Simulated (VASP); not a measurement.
**CaB107N108 (a cell with a defect): single point with PBE**

CaB107N108 (a cell with a defect):

```
CELL_PARAMETERS angstrom
10.87233 0.00000 0.00000
0.00000 0.00000 -10.87233
0.00000 10.87233 0.00000
ATOMIC_POSITIONS crystal
B 0.00011 0.99995 0.99995
B 0.00010 0.16664 0.16664
B 0.16635 0.00021 0.16638
B 0.16670 0.16673 0.99986
B 0.99985 0.00020 0.33288
B 0.99974 0.16640 0.49930
B 0.16603 0.00006 0.49924
B 0.16609 0.16650 0.33261
B 0.00017 0.99988 0.66605
B 0.00089 0.16607 0.83344
B 0.16634 0.00045 0.83337
B 0.16499 0.16514 0.66621
B 0.00089 0.33316 0.00052
B 0.00017 0.50057 0.16671
B 0.16633 0.33323 0.16614
B 0.16500 0.50040 0.00144
B 0.99961 0.33323 0.33287
B 0.99970 0.50025 0.49939
B 0.16452 0.33277 0.49829
B 0.16445 0.50055 0.33098
B 0.00015 0.33315 0.66635
B 0.00015 0.50024 0.83345
B 0.16652 0.33359 0.83301
B 0.16585 0.50076 0.66584
B 0.99974 0.66730 0.00019
B 0.99986 0.83371 0.16639
B 0.16603 0.66735 0.16653
B 0.16610 0.83397 0.00009
B 0.99998 0.66734 0.33257
B 0.99998 0.83402 0.49926
B 0.16579 0.66737 0.49923
B 0.16629 0.83377 0.33282
B 0.99971 0.66720 0.66635
B 0.99962 0.83372 0.83336
B 0.16454 0.66829 0.83382
B 0.16447 0.83560 0.66605
B 0.33278 0.00033 0.00018
B 0.33277 0.16640 0.16626
B 0.49950 0.99988 0.16671
B 0.49936 0.16394 0.00265
B 0.33273 0.00006 0.33256
B 0.33201 0.16509 0.49854
B 0.49982 0.00032 0.49939
B 0.49967 0.16514 0.33152
B 0.33286 0.00034 0.66635
B 0.33300 0.16681 0.83328
B 0.49982 0.99990 0.83344
B 0.50006 0.16629 0.66657
B 0.33299 0.33331 0.99979
B 0.33286 0.50025 0.16625
B 0.49982 0.33315 0.16669
B 0.50006 0.50001 0.00030
B 0.33175 0.33277 0.33105
B 0.32835 0.49916 0.49489
B 0.49576 0.33086 0.49491
B 0.49930 0.50075 0.33241
B 0.32839 0.33085 0.66229
B 0.32842 0.50428 0.83573
B 0.50308 0.32661 0.84001
B 0.33202 0.66804 0.00148
B 0.33272 0.83403 0.16653
B 0.49982 0.66720 0.16626
B 0.49967 0.83506 0.00144
B 0.33270 0.66737 0.33234
B 0.33271 0.83425 0.49924
B 0.50094 0.67162 0.49498
B 0.49953 0.83558 0.33101
B 0.32840 0.67166 0.66746
B 0.33177 0.83552 0.83382
B 0.49578 0.67163 0.83572
B 0.49931 0.83417 0.66584
B 0.66690 0.99916 0.00052
B 0.66690 0.16607 0.16743
B 0.83342 0.99995 0.16665
B 0.83422 0.16584 0.00076
B 0.66683 0.00043 0.33287
B 0.66676 0.16679 0.49951
B 0.83365 0.00031 0.49931
B 0.83333 0.16673 0.33323
B 0.66691 0.99989 0.66635
B 0.66863 0.16298 0.83515
B 0.83399 0.99916 0.83344
B 0.83612 0.16393 0.66590
B 0.66863 0.33144 0.00361
B 0.66690 0.50024 0.16671
B 0.83398 0.33316 0.16743
B 0.83613 0.50070 0.00267
B 0.66647 0.33358 0.33306
B 0.66918 0.50427 0.49498
B 0.83328 0.33330 0.49952
B 0.83489 0.50040 0.33155
B 0.67348 0.32664 0.66957
B 0.67349 0.49705 0.83998
B 0.83708 0.33144 0.83516
B 0.83379 0.50000 0.66660
B 0.66675 0.66708 0.99982
B 0.66683 0.83372 0.16616
B 0.83365 0.66729 0.16628
B 0.83333 0.83336 0.99987
B 0.66728 0.66828 0.33110
B 0.66729 0.83550 0.49832
B 0.83492 0.66803 0.49857
B 0.83356 0.83397 0.33263
B 0.66917 0.67160 0.66233
B 0.66647 0.83353 0.83301
B 0.83328 0.66708 0.83329
B 0.83490 0.83505 0.66621
N 0.08314 0.08324 0.24966
N 0.08362 0.24974 0.08330
N 0.24976 0.08346 0.08312
N 0.24925 0.24940 0.24891
N 0.08238 0.08271 0.58290
N 0.08240 0.24940 0.41577
N 0.24917 0.08273 0.41569
N 0.24583 0.24609 0.58223
N 0.08363 0.08328 0.91684
N 0.08321 0.24981 0.74994
N 0.24973 0.08344 0.74996
N 0.25014 0.25032 0.91626
N 0.08235 0.41645 0.24889
N 0.08239 0.58368 0.08388
N 0.24972 0.41662 0.08314
N 0.24926 0.58379 0.24907
N 0.08278 0.41666 0.58271
N 0.08253 0.58379 0.41579
N 0.24522 0.41631 0.41174
N 0.24858 0.58400 0.58259
N 0.08320 0.41664 0.91677
N 0.08278 0.58388 0.74993
N 0.24962 0.41765 0.74892
N 0.24585 0.58434 0.92047
N 0.08314 0.75048 0.24967
N 0.08314 0.91692 0.08334
N 0.24918 0.75089 0.08384
N 0.24958 0.91692 0.24966
N 0.08253 0.75080 0.58281
N 0.08313 0.91692 0.41611
N 0.24954 0.75051 0.41608
N 0.24926 0.91752 0.58280
N 0.08240 0.75081 0.91719
N 0.08236 0.91769 0.75014
N 0.24524 0.75481 0.75027
N 0.24926 0.91766 0.91718
N 0.41638 0.08271 0.24891
N 0.41650 0.24967 0.08341
N 0.58378 0.08210 0.08449
N 0.58341 0.24982 0.24973
N 0.41645 0.08349 0.58297
N 0.41569 0.24610 0.41237
N 0.58343 0.08344 0.41626
N 0.58309 0.25050 0.58445
N 0.41650 0.08317 0.91691
N 0.41796 0.25051 0.74962
N 0.58381 0.08299 0.75033
N 0.58571 0.24371 0.92287
N 0.41617 0.41666 0.24933
N 0.41645 0.58361 0.08310
N 0.58381 0.41626 0.08360
N 0.58339 0.58388 0.24934
N 0.39607 0.40045 0.56262
N 0.41605 0.58398 0.41514
N 0.58238 0.41764 0.41616
N 0.59952 0.60377 0.56282
N 0.41795 0.41695 0.91611
N 0.39617 0.60387 0.76611
N 0.61140 0.38877 0.77789
N 0.58311 0.58214 0.91613
N 0.41627 0.75080 0.24907
N 0.41638 0.91767 0.08387
N 0.58343 0.75034 0.08316
N 0.58360 0.91770 0.24890
N 0.41605 0.75145 0.58261
N 0.41627 0.91751 0.41579
N 0.58373 0.75478 0.41180
N 0.58339 0.91724 0.58271
N 0.41571 0.75420 0.92047
N 0.41618 0.91726 0.74992
N 0.58239 0.75043 0.74895
N 0.58341 0.91686 0.91677
N 0.75031 0.08328 0.25015
N 0.75132 0.24873 0.08505
N 0.91712 0.08294 0.08365
N 0.91677 0.24975 0.25015
N 0.75038 0.08316 0.58302
N 0.74973 0.25032 0.41666
N 0.91660 0.08345 0.41628
N 0.91689 0.24966 0.58302
N 0.75132 0.08153 0.91786
N 0.75635 0.24370 0.75222
N 0.91796 0.08209 0.75031
N 0.91852 0.24873 0.91786
N 0.75023 0.41665 0.24974
N 0.75039 0.58357 0.08344
N 0.91796 0.41628 0.08450
N 0.91734 0.58368 0.24893
N 0.74960 0.41692 0.58447
N 0.75392 0.58432 0.41241
N 0.91661 0.41661 0.41626
N 0.91657 0.58360 0.58299
N 0.75637 0.41437 0.92290
N 0.74962 0.58212 0.74968
N 0.91707 0.41624 0.75035
N 0.91690 0.58357 0.91694
N 0.75064 0.75080 0.24894
N 0.75031 0.91644 0.08331
N 0.91660 0.75031 0.08314
N 0.91682 0.91692 0.24967
N 0.75393 0.75418 0.58227
N 0.75064 0.91765 0.41579
N 0.91730 0.75088 0.41571
N 0.91734 0.91766 0.58291
N 0.74973 0.74993 0.91628
N 0.75023 0.91685 0.74995
N 0.91662 0.75034 0.74998
N 0.91678 0.91644 0.91684
Ca 0.50837 0.49128 0.67512
```

```
Program             : VASP 6.6.1
Task                : single point
Functional          : PBE
Potentials or basis : VASP PAW PBE potentials, release 64 (B, N, Ca_sv)
Cutoff              : 520 eV
k mesh              : 1 × 1 × 1, shifted
Occupations         : fermi-dirac, width 0.01 eV
Spin                : no spin polarisation
```

```yaml
Largest_force: 0.200 eV/Å
```

Levels at points of the mesh, in eV from the Fermi level:
```tsv
k point	band 432	band 433	band 434	band 435	band 436	band 437	band 438	band 439
(0.25, 0.25, 0.25)	-0.40	-0.36	-0.10	-0.05	0.05	4.83	4.87	4.87
```

Wall time 22 min on 4 MPI ranks on Intel(R) Xeon(R) Platinum 8259CL CPU @ 2.50GHz (Skylake/Cascade Lake), with other jobs on the host, peak memory 0.61 GiB a rank.

Caveat: the cell carries a net charge on a neutralising background, which shifts energy and pressure; the cell is charged against a uniform background, so pressure and absolute levels hang on convention.
